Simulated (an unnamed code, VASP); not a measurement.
**Two plane-wave programs on Ga3Sb**

```
CELL_PARAMETERS angstrom
-2.15880 2.15880 4.76048
2.15880 -2.15880 4.76048
2.15880 2.15880 -4.76048
ATOMIC_POSITIONS crystal
Ga 0.75000 0.25000 0.50000
Ga 0.25000 0.75000 0.50000
Ga 0.50000 0.50000 0.00000
Sb 0.00000 0.00000 0.00000
```

Alike in both runs: task single point; functional PBEsol; k mesh 22 × 22 × 22; occupations gaussian, width 0.1 eV; no spin polarisation.

```csv
,VASP,unnamed code
version,VASP 6.6.1,unnamed code
potentials or method,"VASP PAW PBE potentials, release 64 (Ga_d, Sb)","scalar-relativistic, plane waves, PAW"
plane-wave cutoff (eV),520,420
valence electrons in the cell,44,54
```

```tsv
	VASP	unnamed code	unnamed code less VASP
gap on the k mesh at the Fermi level (eV)	none	none	-
pressure (GPa)	-3.3	-3.4	-0.04
traceless stress, the component that is largest in VASP (GPa)	-0.27	-0.27	+0.001
```

VASP's potentials were made for PBE, not for PBEsol. A gap of «none» marks a metal or a gap that the smearing closes. VASP's potentials hold 44 valence electrons a cell and the unnamed code's 54, so a difference there can come from the potentials and not from the codes.

Spin-orbit coupling is off throughout.

Cost of the runs:

|  | VASP | unnamed code |
| --- | --- | --- |
| wall time | not given | 260 s |
| run on | 4 cores (one MPI rank each) | 1 thread |
| processor | virtual AMD Turin | Intel Xeon at 2.5 GHz (Skylake/Cascade Lake) |
| launch command | `mpirun -np 4 vasp_std > vasp.out` | `dft run input.yaml --threads 1 --pin off --max-ram 2560MiB --backend cpu --events-out ev --progress --plain --runs-dir out` |

Each run was timed once on a shared host, so it is rough. A run may also have computed things that aren't shown. The unnamed code was a development build. These times show the scale of the cost.
